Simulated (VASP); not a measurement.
# Be2B3 in VASP: settings compared

Be2B3 is run at these levels: PBE, PBEsol; tasks: single point.

Program: VASP 6.6.1. These are calculated values, not measurements. Logs are shortened: lines on timing, memory, paths and dates and some standing lists are left out, and cuts for length are marked.

### Step 1. The cell of the first run

The typed cell holds 5 atoms: a = 3.859 Å, b = 3.859 Å, c = 2.820 Å, α = 90.00°, β = 90.00°, γ = 114.29°.

The cell was generated, and may not be a known phase.

### Step 2. Single point, PBE

The input, INCAR:

```
SYSTEM = Be2B3
PREC = Accurate
ENCUT = 600
EDIFF = 1E-6
ISMEAR = 0
SIGMA = 0.1
LREAL = .FALSE.
LASPH = .TRUE.
NELM = 120
ALGO = Normal
ISIF = 2
LWAVE = .FALSE.
LCHARG = .TRUE.
GGA = PE
LELF = .TRUE.
LVHAR = .TRUE.
NBANDS = 14
GGA_COMPAT = .FALSE.
```

The input, KPOINTS:

```
Automatic mesh
0
G
  6 6 6
  0 0 0
```

The input, POSCAR:

```
Be2B3
1.0
    2.0935476235     -3.2418017178      0.0000000000
    2.0935476235      3.2418017178      0.0000000000
    0.0000000000      0.0000000000      2.8198239119
Be B
2 3
Direct
    0.7280125947      0.2719874053      0.3253064761
    0.2719874053      0.7280125947      0.3253064761
    0.5000000000      0.5000000000      0.8254922135
    0.7895519436      0.7895519436      0.3252520236
    0.2104480564      0.2104480564      0.3252520236
```

Potentials or basis: VASP PAW PBE potentials, release 64 (Be, B).

Run with:

```console
$ cat potpaw_PBE.64/Be/POTCAR potpaw_PBE.64/B/POTCAR > POTCAR
$ mpirun -np 1 vasp_std > vasp.out
```

OUTCAR:

```text
SYSTEM = Be2B3
   PREC = Accurate
   ENCUT = 600
   EDIFF = 1E-6
   ISMEAR = 0
   LREAL = .FALSE.
   LASPH = .TRUE.
   NELM = 120
   ISIF = 2
   GGA = PE

 ion  position               nearest neighbor table
   1  0.728  0.272  0.325-   4 1.91   5 1.91   5 1.97   4 1.97   3 2.04   3 2.04   2 2.11   2 2.11

   2  0.272  0.728  0.325-   4 1.91   5 1.91   5 1.97   4 1.97   3 2.04   3 2.04   1 2.11   1 2.11

   3  0.500  0.500  0.825-   4 1.86   5 1.86   4 1.86   5 1.86   1 2.04   2 2.04   1 2.04   2 2.04

   4  0.790  0.790  0.325-   5 1.76   3 1.86   3 1.86   1 1.91   2 1.91   1 1.97   2 1.97
   5  0.210  0.210  0.325-   4 1.76   3 1.86   3 1.86   2 1.91   1 1.91   1 1.97   2 1.97

  LATTYP: Found a base centered orthorhombic cell.
 ALAT       =     4.1870952470
 B/A-ratio  =     1.5484728799
 C/A-ratio  =     0.6734558794

  Lattice vectors:

 A1 = (   2.0935476235,  -3.2418017178,   0.0000000000)
 A2 = (   2.0935476235,   3.2418017178,   0.0000000000)
 A3 = (   0.0000000000,   0.0000000000,   2.8198239119)

Analysis of symmetry for initial positions (statically):
=====================================================================
 Subroutine PRICEL returns:
 Original cell was already a primitive cell.

 Routine SETGRP: Setting up the symmetry group for a
 base centered orthorhombic supercell.

 Subroutine GETGRP returns: Found  4 space group operations
 (whereof  4 operations were pure point group operations)
 out of a pool of  8 trial point group operations.

The static configuration has the point symmetry C_2v.

Analysis of symmetry for dynamics (positions and initial velocities):
=====================================================================
 Subroutine PRICEL returns:
 Original cell was already a primitive cell.

 Routine SETGRP: Setting up the symmetry group for a
 base centered orthorhombic supercell.

 Subroutine GETGRP returns: Found  4 space group operations
 (whereof  4 operations were pure point group operations)
 out of a pool of  8 trial point group operations.

The dynamic configuration has the point symmetry C_2v.

 Subroutine INISYM returns: Found  4 space group operations
 (whereof  4 operations are pure point group operations),
 and found     1 'primitive' translations

----------------------------------------------------------------------------------------

                                     Primitive cell

  volume of cell :      38.2755

  direct lattice vectors                    reciprocal lattice vectors
     2.093547624 -3.241801718  0.000000000     0.238829055 -0.154235220  0.000000000
     2.093547624  3.241801718  0.000000000     0.238829055  0.154235220  0.000000000
     0.000000000  0.000000000  2.819823912     0.000000000  0.000000000  0.354632073

  length of vectors
     3.859043927  3.859043927  2.819823912     0.284302340  0.284302340  0.354632073

  position of ions in fractional coordinates (direct lattice)
     0.728012595  0.271987405  0.325306476
     0.271987405  0.728012595  0.325306476
     0.500000000  0.500000000  0.825492213
     0.789551944  0.789551944  0.325252024
     0.210448056  0.210448056  0.325252024

  ion indices of the primitive-cell ions
   primitive index   ion index
                 1           1
                 2           2
                 3           3
                 4           4
                 5           5

----------------------------------------------------------------------------------------

 KPOINTS: Automatic mesh

Automatic generation of k-mesh.
 Grid dimensions read from file:
 generate k-points for:    6    6    6

 Generating k-lattice:

  Cartesian coordinates                     Fractional coordinates (reciprocal lattice)
     0.039804842 -0.025705870  0.000000000     0.166666667  0.000000000  0.000000000
     0.039804842  0.025705870  0.000000000     0.000000000  0.166666667  0.000000000
     0.000000000  0.000000000  0.059105346     0.000000000  0.000000000  0.166666667

  Length of vectors
     0.047383723  0.047383723  0.059105346

  Shift w.r.t. Gamma in fractional coordinates (k-lattice)
     0.000000000  0.000000000  0.000000000

 Subroutine IBZKPT returns following result:
 ===========================================

 Found     52 irreducible k-points:

 Following reciprocal coordinates:
            Coordinates               Weight
  0.000000  0.000000  0.000000      1.000000
  0.166667  0.000000  0.000000      4.000000
  0.333333  0.000000  0.000000      4.000000
  0.500000  0.000000  0.000000      2.000000
  0.166667  0.166667  0.000000      2.000000
  0.333333  0.166667  0.000000      4.000000
[... 16 lines left out ...]
  0.333333  0.333333  0.166667      4.000000
  0.500000  0.333333  0.166667      8.000000
 [... further k-points ...]
   k-points           NKPTS =     52   k-points in BZ     NKDIM =     52   number of bands    NBANDS=     14
   number of dos      NEDOS =    301   number of ions     NIONS =      5
   total plane-waves  NPLWV =  24576
   dimension x,y,z NGX =    32 NGY =   32 NGZ =   24
   dimension x,y,z NGXF=    64 NGYF=   64 NGZF=   48
   ions per type =               2   3
   NGX,Y,Z   is equivalent  to a cutoff of  13.79, 13.79, 14.15 a.u.
   NGXF,Y,Z  is equivalent  to a cutoff of  27.57, 27.57, 28.30 a.u.
 SYSTEM =  Be2B3
   PREC   = accura    normal or accurate (medium, high low for compatibility)
   ISTART =      0    job   : 0-new  1-cont  2-samecut
   ICHARG =      2    charge: 1-file 2-atom 10-const
   ISPIN  =      1    spin polarized calculation?
   LNONCOLLINEAR =      F non collinear calculations
   LSORBIT =      F    spin-orbit coupling
   LASPH  =      T    aspherical Exc in radial PAW
   ENCUT  =  600.0 eV  44.10 Ry    6.64 a.u.   7.71  7.71  5.63*2*pi/ulx,y,z
   NELM   =    120;   NELMIN=  2; NELMDL= -5     # of ELM steps
   EDIFF  = 0.1E-05   stopping-criterion for ELM
   LREAL  =      F    real-space projection
   EDIFFG = 0.1E-04   stopping-criterion for IOM
   NSW    =      0    number of steps for IOM
   IBRION =     -1    ionic relax: 0-MD 1-quasi-New 2-CG
   NFREE  =      0    steps in history (QN), initial steepest desc. (CG)
   ISIF   =      2    stress and relaxation
   ISYM   =      2    0-nonsym 1-usesym 2-fastsym
   POTIM  = 0.5000    time-step for ionic-motion
   TEBEG  =    0.0;   TEEND  =   0.0 temperature during run
   PSTRESS=    0.0 pullay stress
   NELECT =      13.0000    total number of electrons
   NUPDOWN=      -1.0000    fix difference up-down
   EMIN   =  10.00;   EMAX   =-10.00  energy-range for DOS
   EFERMI =   0.00;   METHOD = LEGACY
   ISMEAR =     0;   SIGMA  =   0.10  broadening in eV -4-tet -1-fermi 0-gaus
   EFERMI_NEDOS =   21; number of points for ismear=-14 and -15
   IALGO  =     38    algorithm
   IMIX   =      4    mixing-type and parameters
     AMIX     =   0.40;   BMIX     =  1.00
     AMIX_MAG =   1.60;   BMIX_MAG =  1.00
  volume/ion in A,a.u.               =       7.66        51.66
  Fermi-wavevector in a.u.,A,eV,Ry     =   1.142218  2.158478 17.750992  1.304661
  Thomas-Fermi vector in A             =   2.278916
   LORBIT       =      0    0 simple, 1 ext, 2 COOP (PROOUT), +10 PAW based schemes
   GGA     = PE    functional components
   LHFCALC =     F    Hartree Fock is set to
   AEXX    =    0.0000 exact exchange contribution
   IVDW    =     0    specifies the selected vdW correction
   LEPSILON=     F    determine dielectric tensor
   LRPA    =     F    only Hartree local field effects (RPA)
 non-spin polarized calculation
 Gauss-broadening in eV      SIGMA  =   0.10
  energy-cutoff  :      600.00
  volume of cell :       38.28
 maximum number of plane-waves:      1298
   NGX = 15   NGY = 15   NGZ = 11

 number of electron      13.0000000 magnetization

 Free energy of the ion-electron system (eV)
  ---------------------------------------------------
  ext. energy  EPLUGINS =         0.00000000
  ---------------------------------------------------
  free energy    TOTEN  =       -26.30336943 eV

  energy without entropy =      -26.30007276  energy(sigma->0) =      -26.30172110

 E-fermi :   6.4130     XC(G=0): -11.0982

 val. band max:        6.3808854721   @ k =   0.0000   0.0000   0.1667
 cond. band min:       6.4682135819   @ k =   0.3333   0.3333   0.1667
 fundamental gap:      0.0873281098
 Fermi energy:         6.4130423374

 k-point     1 :       0.0000    0.0000    0.0000
  band No.  band energies     occupation
      1      -7.8063      2.00000
      2      -0.9743      2.00000
      3       0.9190      2.00000
      4       1.2599      2.00000
      5       1.9187      2.00000
      6       4.0854      2.00000
      7       6.3340      1.73649
      8       8.3434      0.00000
      9      12.1727      0.00000
     10      12.4907      0.00000
     11      15.1845      0.00000
     12      17.0618      0.00000
     13      17.2267      0.00000
     14      17.2446      0.00000

 k-point     2 :       0.1667    0.0000    0.0000
  band No.  band energies     occupation
      1      -7.5875      2.00000
      2      -2.1822      2.00000
      3       1.1093      2.00000
      4       1.1834      2.00000
      5       2.4817      2.00000
      6       4.3142      2.00000
      7       7.4011      0.00000
      8       8.9024      0.00000
      9      11.2130      0.00000
     10      12.2431      0.00000
     11      15.4563      0.00000
     12      15.9232      0.00000
     13      17.0256      0.00000
     14      17.2873      0.00000
[... 343 lines left out ...]
      1      -5.8845      2.00000
      2      -3.9813      2.00000
      3      -1.6172      2.00000
      4       3.2142      2.00000
      5       3.4497      2.00000
      6       4.9002      2.00000
      7       6.4682      0.43525
      8       9.0088      0.00000
      9      10.1050      0.00000
     10      13.2600      0.00000
     11      14.6056      0.00000
     12      15.7148      0.00000
     13      16.8499      0.00000
     14      17.5082      0.00000

 k-point    24 :       0.5000    0.3333    0.1667
  band No.  band energies     occupation
      1      -6.2701      2.00000
      2      -2.6791      2.00000
      3      -1.8659      2.00000
      4       1.1846      2.00000
      5       3.1695      2.00000
      6       6.0826      2.00000
      7       7.2980      0.00000
      8       8.9830      0.00000
      9      11.0148      0.00000
     10      12.0167      0.00000
     11      13.8090      0.00000
     12      15.1066      0.00000
     13      16.9429      0.00000
     14      17.4285      0.00000

 [... further k-points ...]

------------------------ aborting loop because EDIFF is reached ----------------------------------------

  FORCE on cell =-STRESS in cart. coord.  units (eV):
  Direction    XX          YY          ZZ          XY          YZ          ZX
  --------------------------------------------------------------------------------------
  -------------------------------------------------------------------------------------
  Total        0.0723031      0.0621525      0.0779024      0.0000000      0.0000000      0.0000000
  in kB        3.0265390      2.6016458      3.2609185      0.0000000      0.0000000      0.0000000
  external PRESSURE =       2.9630344 kB  Pullay stress =       0.0000000 kB

 VOLUME and BASIS-vectors are now :
 -----------------------------------------------------------------------------
  energy-cutoff  :      600.00
  volume of cell :       38.28
      direct lattice vectors                 reciprocal lattice vectors
     2.093547624 -3.241801718  0.000000000     0.238829055 -0.154235220  0.000000000
     2.093547624  3.241801718  0.000000000     0.238829055  0.154235220  0.000000000
     0.000000000  0.000000000  2.819823912     0.000000000  0.000000000  0.354632073

 POSITION                                       TOTAL-FORCE (eV/Angst)
 -----------------------------------------------------------------------------------
      2.09355     -1.47834      0.91731         0.000000     -0.013060      0.001293
      2.09355      1.47834      0.91731         0.000000      0.013060      0.001293
      2.09355      0.00000      2.32774         0.000000      0.000000     -0.008361
      3.30593      0.00000      0.91715        -0.008026      0.000000      0.002887
      0.88117      0.00000      0.91715         0.008026      0.000000      0.002887
 -----------------------------------------------------------------------------------
    total drift:                               -0.000000      0.000000      0.000004

  FREE ENERGIE OF THE ION-ELECTRON SYSTEM (eV)
  ---------------------------------------------------
  free  energy   TOTEN  =       -26.3033694310 eV

  energy  without entropy=      -26.3000727648  energy(sigma->0) =      -26.30172110
```

Run time: 21 s. Hardware: 1 thread of Intel Xeon 8481C, shared host; peak memory 0.17 GiB.

Results:

```yaml
Free_energy: -26.3034 eV
Pressure: 0.3 GPa
Largest_force: 0.013 eV/Å
Band_gap_on_the_k_mesh: zero (an odd number of electrons rules out a gap without spin polarisation)
```

Forces in eV/Å, atoms in the order of the input:
```
Be   0.000 -0.013  0.001
Be   0.000  0.013  0.001
B    0.000  0.000 -0.008
B   -0.008  0.000  0.003
B    0.008  0.000  0.003
```

Caveat: the k points lie up to 0.37 Å⁻¹ apart, too coarse for converged energies and pressures of a metal; an odd number of electrons without spin polarisation forces a metal; a magnetic or distorted state may lie lower.

### Step 3. Single point, PBEsol

This run uses another cell than the first one, of 7.56 Å³/atom.

The input, INCAR:

```
ALGO     = Normal         # electronic algorithm
EDIFF    = 1E-6           # SCF threshold, eV
ENCUT    = 600            # plane-wave cutoff, eV
GGA      = PS             # functional
GGA_COMPAT= F            
ISIF     = 2              # what is computed and relaxed
ISMEAR   = 0              # smearing method
LASPH    = T              # aspherical terms in the spheres
LCHARG   = F              # write CHGCAR
LREAL    = F              # projectors in reciprocal space
LWAVE    = F              # write WAVECAR
NBANDS   = 14             # bands
NELM     = 120            # most SCF steps
PREC     = Accurate       # precision mode
SIGMA    = 0.1            # smearing width, eV
```

The input, KPOINTS:

```
k-points
0
Gamma
  10 10 14
```

The input, POSCAR:

```
Be2B3
1.0
    2.0701630516     -3.2330013356      0.0000000000
    2.0701630516      3.2330013356      0.0000000000
    0.0000000000      0.0000000000      2.8240547017
Be B
2 3
Direct
    0.7304704000      0.2695296000      0.5000000000
    0.2695296000      0.7304704000      0.5000000000
    0.5000000000      0.5000000000      0.0000000000
    0.7867012176      0.7867012176      0.5000000000
    0.2132987824      0.2132987824      0.5000000000
```

Potentials or basis: VASP PAW PBE potentials, release 64 (Be, B).

Run with:

```console
$ cat potpaw_PBE.64/Be/POTCAR potpaw_PBE.64/B/POTCAR > POTCAR
$ mpirun -np 1 vasp_std > vasp.out
```

Run time: 61 s. Hardware: 1 thread of Intel Xeon 8481C, shared host; peak memory 0.26 GiB.

Results (log left out):

```
Free energy            : -27.7815 eV
Pressure               : 0.3 GPa
Largest force          : 0.017 eV/Å
Band gap on the k mesh : zero (an odd number of electrons rules out a gap without spin polarisation)
```

Forces in eV/Å, atoms in the order of the input:
```
Be   0.000 -0.017  0.000
Be   0.000  0.017  0.000
B    0.000  0.000  0.000
B    0.010  0.000  0.000
B   -0.010  0.000  0.000
```

Stress tensor (GPa, compression positive):
```
0.32 0.00 0.00
0.00 0.42 0.00
0.00 0.00 0.24
```

Levels at points of the mesh, in eV from the Fermi level:
```csv
k point,band 4,band 5,band 6,band 7,band 8,band 9
"(0.00, 0.00, 0.00)",-5.23,-4.50,-2.48,0.13,2.00,5.69
"(0.50, 0.00, 0.00)",-5.65,-1.41,-1.20,2.16,4.51,4.63
"(0.50, 0.50, 0.00)",-7.36,-1.46,2.18,2.83,3.74,5.57
"(0.00, 0.00, 0.50)",-3.15,-3.06,-2.68,-0.79,-0.43,3.41
"(0.50, 0.00, 0.50)",-6.20,-4.02,-2.62,-1.80,1.88,2.35
"(0.50, 0.50, 0.50)",-5.94,-4.75,-4.62,-3.45,0.22,3.94
```

Caveat: the PAW data sets were made with another functional, which shifts forces and pressure a little; an odd number of electrons without spin polarisation forces a metal; a magnetic or distorted state may lie lower.

The gap in the log of VASP goes by the Fermi energy; the results here count the filled bands.